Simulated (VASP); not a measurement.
# P3W (I4/mmm) in VASP: single point with PBE

Aim: the single point of P3W with PBE.

Program: VASP 6.6.1. These are calculated values, not measurements. Logs are shortened: lines on timing, memory, paths and dates and some standing lists are left out, and cuts for length are marked.

## (1) The cell of the first run

The structure is tetragonal, space group I4/mmm (No. 139). The conventional cell has a = 3.934 Å, b = 3.934 Å, c = 8.787 Å, α = 90.00°, β = 90.00°, γ = 90.00°. P (site symmetry 4/mmm) has 4 W at 2.78 Å and 8 P at 2.95 Å within 3.7 Å. Within 3.7 Å of P (site symmetry -4m2) lie 8 P at 2.78 to 2.95 Å and 4 W at 2.95 Å. W (site symmetry 4/mmm) has 12 P at 2.78 to 2.95 Å within 3.7 Å.

## (2) Single point, PBE

Contents of INCAR:

```
PREC = Accurate
ENCUT = 500
EDIFF = 1E-6
ISMEAR = 0
SIGMA = 0.1
LREAL = False
LASPH = True
NELM = 120
ALGO = Normal
ISIF = 2
LWAVE = False
LCHARG = False
GGA = PE
NBANDS = 22
GGA_COMPAT = False
```

Contents of KPOINTS:

```
Automatic mesh
0
Gamma
  6 6 6
```

Contents of POSCAR:

```
P3W
1.0
   -1.9669567709      1.9669567709      4.3937216181
    1.9669567709     -1.9669567709      4.3937216181
    1.9669567709      1.9669567709     -4.3937216181
P W
3 1
Direct
    0.5000000000      0.5000000000      0.0000000000
    0.2500000000      0.7500000000      0.5000000000
    0.7500000000      0.2500000000      0.5000000000
    0.0000000000      0.0000000000      0.0000000000
```

Potentials or basis: VASP PAW PBE potentials, release 64 (P, W_sv).

Launch:

```sh
$ cat potpaw_PBE.64/P/POTCAR potpaw_PBE.64/W_sv/POTCAR > POTCAR
$ mpirun -np 1 vasp_std > vasp.out
```

OUTCAR:

```text
PREC = Accurate
   ENCUT = 500
   EDIFF = 1E-6
   ISMEAR = 0
   LREAL = False
   LASPH = True
   NELM = 120
   ISIF = 2
   GGA = PE

 ion  position               nearest neighbor table
   1  0.500  0.500  0.000-   4 2.78   4 2.78   4 2.78   4 2.78   3 2.95   2 2.95   3 2.95   3 2.95
                             2 2.95   2 2.95   3 2.95   2 2.95
   2  0.250  0.750  0.500-   3 2.78   3 2.78   3 2.78   3 2.78   4 2.95   1 2.95   4 2.95   1 2.95
                             4 2.95   4 2.95   1 2.95   1 2.95
   3  0.750  0.250  0.500-   2 2.78   2 2.78   2 2.78   2 2.78   4 2.95   1 2.95   4 2.95   4 2.95
                             1 2.95   1 2.95   4 2.95   1 2.95
   4  0.000  0.000  0.000-   1 2.78   1 2.78   1 2.78   1 2.78   3 2.95   2 2.95   3 2.95   2 2.95
                             3 2.95   3 2.95   2 2.95   2 2.95

  LATTYP: Found a body centered tetragonal cell.
 ALAT       =     3.9339135418
 C/A-ratio  =     2.2337662338

  Lattice vectors:

 A1 = (  -1.9669567709,   1.9669567709,   4.3937216181)
 A2 = (   1.9669567709,  -1.9669567709,   4.3937216181)
 A3 = (   1.9669567709,   1.9669567709,  -4.3937216181)

Analysis of symmetry for initial positions (statically):
=====================================================================
 Subroutine PRICEL returns:
 Original cell was already a primitive cell.

 Routine SETGRP: Setting up the symmetry group for a
 body centered tetragonal supercell.

 Subroutine GETGRP returns: Found 16 space group operations
 (whereof 16 operations were pure point group operations)
 out of a pool of 16 trial point group operations.

The static configuration has the point symmetry D_4h.

Analysis of symmetry for dynamics (positions and initial velocities):
=====================================================================
 Subroutine PRICEL returns:
 Original cell was already a primitive cell.

 Routine SETGRP: Setting up the symmetry group for a
 body centered tetragonal supercell.

 Subroutine GETGRP returns: Found 16 space group operations
 (whereof 16 operations were pure point group operations)
 out of a pool of 16 trial point group operations.

The dynamic configuration has the point symmetry D_4h.

 Subroutine INISYM returns: Found 16 space group operations
 (whereof 16 operations are pure point group operations),
 and found     1 'primitive' translations

----------------------------------------------------------------------------------------

[... 97 lines left out ...]
   LREAL  =      F    real-space projection
   EDIFFG = 0.1E-04   stopping-criterion for IOM
   NSW    =      0    number of steps for IOM
   IBRION =     -1    ionic relax: 0-MD 1-quasi-New 2-CG
   NFREE  =      0    steps in history (QN), initial steepest desc. (CG)
   ISIF   =      2    stress and relaxation
   ISYM   =      2    0-nonsym 1-usesym 2-fastsym
   POTIM  = 0.5000    time-step for ionic-motion
   TEBEG  =    0.0;   TEEND  =   0.0 temperature during run
   PSTRESS=    0.0 pullay stress
   NELECT =      29.0000    total number of electrons
   NUPDOWN=      -1.0000    fix difference up-down
   EMIN   =  10.00;   EMAX   =-10.00  energy-range for DOS
   EFERMI =   0.00;   METHOD = LEGACY
   ISMEAR =     0;   SIGMA  =   0.10  broadening in eV -4-tet -1-fermi 0-gaus
   EFERMI_NEDOS =   21; number of points for ismear=-14 and -15
   IALGO  =     38    algorithm
   IMIX   =      4    mixing-type and parameters
     AMIX     =   0.40;   BMIX     =  1.00
     AMIX_MAG =   1.60;   BMIX_MAG =  1.00
  volume/ion in A,a.u.               =      17.00       114.71
  Fermi-wavevector in a.u.,A,eV,Ry     =   1.232291  2.328693 20.661022  1.518542
  Thomas-Fermi vector in A             =   2.367067
   LORBIT       =      0    0 simple, 1 ext, 2 COOP (PROOUT), +10 PAW based schemes
   GGA     = PE    functional components
   LHFCALC =     F    Hartree Fock is set to
   AEXX    =    0.0000 exact exchange contribution
   IVDW    =     0    specifies the selected vdW correction
   LEPSILON=     F    determine dielectric tensor
   LRPA    =     F    only Hartree local field effects (RPA)
 non-spin polarized calculation
 Gauss-broadening in eV      SIGMA  =   0.10
  energy-cutoff  :      500.00
  volume of cell :       68.00
 maximum number of plane-waves:      1740
 NGX is ok and might be reduce to    40

 number of electron      29.0000000 magnetization

 Free energy of the ion-electron system (eV)
  ---------------------------------------------------
  ext. energy  EPLUGINS =         0.00000000
  ---------------------------------------------------
  free energy    TOTEN  =       -25.87661039 eV

  energy without entropy =      -25.85659680  energy(sigma->0) =      -25.86660360

 E-fermi :   8.6077     XC(G=0): -11.4155

 val. band max:        8.5993681131   @ k =  -0.1667   0.1667   0.0000
 cond. band min:       8.6087352783   @ k =   0.5000   0.5000   0.3333
 fundamental gap:      0.0093671652
 Fermi energy:         8.6077373640

 k-point     1 :       0.0000    0.0000    0.0000
  band No.  band energies     occupation
      1     -66.2211      2.00000
      2     -30.3802      2.00000
      3     -30.3148      2.00000
      4     -30.3148      2.00000
      5      -5.7668      2.00000
      6      -0.4676      2.00000
[... 589 lines left out ...]
     21      11.4153      0.00000
     22      12.3267      0.00000

 [... further k-points ...]

------------------------ aborting loop because EDIFF is reached ----------------------------------------

  FORCE on cell =-STRESS in cart. coord.  units (eV):
  Direction    XX          YY          ZZ          XY          YZ          ZX
  --------------------------------------------------------------------------------------
  -------------------------------------------------------------------------------------
  Total       -7.6051701     -7.6051701     -9.1170809      0.0000000     -0.0000000      0.0000000
  in kB     -179.1997322   -179.1997322   -214.8247096      0.0000000     -0.0000000      0.0000000
  external PRESSURE =    -191.0747247 kB  Pullay stress =       0.0000000 kB

 VOLUME and BASIS-vectors are now :
 -----------------------------------------------------------------------------
  energy-cutoff  :      500.00
  volume of cell :       68.00
      direct lattice vectors                 reciprocal lattice vectors
    -1.966956771  1.966956771  4.393721618     0.000000000  0.254199791  0.113798744
     1.966956771 -1.966956771  4.393721618     0.254199791  0.000000000  0.113798744
     1.966956771  1.966956771 -4.393721618     0.254199791  0.254199791  0.000000000

 POSITION                                       TOTAL-FORCE (eV/Angst)
 -----------------------------------------------------------------------------------
      0.00000      0.00000      4.39372        -0.000000      0.000000      0.000000
      1.96696     -0.00000      2.19686         0.000000     -0.000000     -0.000000
     -0.00000      1.96696      2.19686         0.000000      0.000000      0.000000
      0.00000      0.00000      0.00000        -0.000000      0.000000      0.000000
 -----------------------------------------------------------------------------------
    total drift:                               -0.000000     -0.000000      0.000000

  FREE ENERGIE OF THE ION-ELECTRON SYSTEM (eV)
  ---------------------------------------------------
  free  energy   TOTEN  =       -25.8766103927 eV

  energy  without entropy=      -25.8565968000  energy(sigma->0) =      -25.86660360
```

OSZICAR:

```text
N       E                     dE             d eps       ncg     rms          rms(c)
DAV:   1     0.177979305080E+03    0.17798E+03   -0.13142E+04  1320   0.122E+03
DAV:   2    -0.180329018109E+02   -0.19601E+03   -0.18819E+03  1478   0.312E+02
DAV:   3    -0.276616567766E+02   -0.96288E+01   -0.92449E+01  1728   0.606E+01
DAV:   4    -0.278544822228E+02   -0.19283E+00   -0.19212E+00  1454   0.835E+00
DAV:   5    -0.278577066852E+02   -0.32245E-02   -0.32234E-02  1634   0.115E+00    0.148E+01
DAV:   6    -0.279234455649E+02   -0.65739E-01   -0.19293E+01  1428   0.222E+01    0.875E+00
DAV:   7    -0.259456380294E+02    0.19778E+01   -0.96415E+00  1410   0.147E+01    0.446E+00
DAV:   8    -0.258773507570E+02    0.68287E-01   -0.48401E-01  1440   0.390E+00    0.107E+00
DAV:   9    -0.258769224912E+02    0.42827E-03   -0.14752E-02  1576   0.675E-01    0.411E-01
DAV:  10    -0.258766540434E+02    0.26845E-03   -0.31233E-03  1476   0.393E-01    0.218E-01
DAV:  11    -0.258766164380E+02    0.37605E-04   -0.31708E-04  1386   0.113E-01    0.402E-02
DAV:  12    -0.258766107177E+02    0.57203E-05   -0.32723E-05  1532   0.304E-02    0.148E-02
DAV:  13    -0.258766103927E+02    0.32494E-06   -0.20556E-06   854   0.873E-03
   1 F= -.25876610E+02 E0= -.25866604E+02  d E =-.200136E-01
```

Wall time 57 s (1 thread of Intel Xeon 8481C, shared host); peak memory 0.25 GiB.

What came out:

```yaml
Free_energy: -25.8766 eV
Pressure: -19.1 GPa
Band_gap_on_the_k_mesh: zero (an odd number of electrons rules out a gap without spin polarisation)
```

Caveat: the cell stands under tension; spin-orbit coupling is left out, which moves the levels of the heavy elements; an odd number of electrons without spin polarisation forces a metal; a magnetic or distorted state may lie lower.
